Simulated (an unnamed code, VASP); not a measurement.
# TaAs: VASP beside the unnamed code

```
CELL_PARAMETERS angstrom
-1.73135 1.73135 5.86809
1.73135 -1.73135 5.86809
1.73135 1.73135 -5.86809
ATOMIC_POSITIONS crystal
Ta 0.50017 0.00017 0.50000
Ta 0.75017 0.75017 0.00000
As 0.08243 0.58243 0.50000
As 0.33243 0.33243 0.00000
```

Alike in both runs: functional PBE; k mesh 16 × 16 × 16; occupations gaussian, width 0.05 eV; no spin polarisation.

The unnamed code relaxed the structure, and its values are those at the end. VASP's run is a single point on that final structure, the one shown.

|  | VASP | unnamed code |
| --- | --- | --- |
| version | VASP 6.6.1 | unnamed code |
| potentials or method | VASP PAW PBE potentials, release 64 (Ta_pv, As) | scalar-relativistic, plane waves, PAW |
| plane-wave cutoff (eV) | 520 | 420 |
| valence electrons in the cell | 32 | 56 |

```tsv
	VASP	unnamed code	unnamed code less VASP
gap on the k mesh at the Fermi level (eV)	none	none	-
pressure (GPa)	0.4	0.0	-0.43
```

A gap of «none» marks a metal or a gap that the smearing closes. VASP's potentials hold 32 valence electrons a cell and the unnamed code's 56, so a difference there can come from the potentials and not from the codes.

Neither program's run includes spin-orbit coupling.

Run times:

|  | VASP | unnamed code |
| --- | --- | --- |
| wall time | not given | 179 s |
| run on | 1 core | 1 thread |
| processor | Intel Xeon 8259CL | Intel Xeon 6975P-C (Granite Rapids) |
| launch command | `mpirun -np 1 vasp_std > vasp.out` | `dft run input.yaml --threads 1 --pin off --max-ram 2560MiB --backend cpu --events-out ev --progress --plain --runs-dir out` |

Each run was timed once on a host shared with other jobs, which can slow it. The unnamed code's time covers its whole relaxation, of 5 steps. The unnamed code was a development build. These times show the scale of the cost.
